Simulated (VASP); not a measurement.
Input of a VASP 6.6.1 run:

File INCAR:

```
PREC = Accurate
ENCUT = 600
EDIFF = 1E-6
ISMEAR = -1
SIGMA = 0.05
LREAL = False
LASPH = True
NELM = 120
ALGO = Normal
ISIF = 2
LWAVE = False
LCHARG = False
GGA = PS
IVDW = 12
NBANDS = 11
GGA_COMPAT = False
```

File KPOINTS:

```
regular mesh
0
Gamma
  7 7 10
```

The input POSCAR:

```
MgSe
1.0
    3.7052003214     -0.0000000024      0.0000000000
   -1.8526001587      3.2087976057      0.0000000000
    0.0000000000      0.0000000000      3.4198604462
Mg Se
1 1
Direct
    0.0000000000      0.0000000000      0.0000000000
    0.6666666667      0.3333333333      0.5000000000
```

Potentials or basis: VASP PAW PBE potentials, release 64 (Mg, Se).

Launch:

```bash
$ cat potpaw_PBE.64/Mg/POTCAR potpaw_PBE.64/Se/POTCAR > POTCAR
$ mpirun -np 1 vasp_std > vasp.out
```

Task: What does it give for the dispersion energy per atom?

Result: -0.329 eV.

Task: Predict the band gap on the k mesh.

Result: 0.51 eV, indirect (least direct gap 1.53 eV).

Task: What does it give for the pressure?

Result: 0.0 GPa.

Caveat: the PAW data sets were made with another functional, which shifts forces and pressure a little. PBEsol gaps usually lie below the measured ones, often by a third to a half.

Timing: the PBEsol+D3(BJ) single point behind this (2 atoms in its input) took 42 s of wall time on one MPI rank of AMD EPYC 7R13. The host was shared with other jobs, which can slow a run.
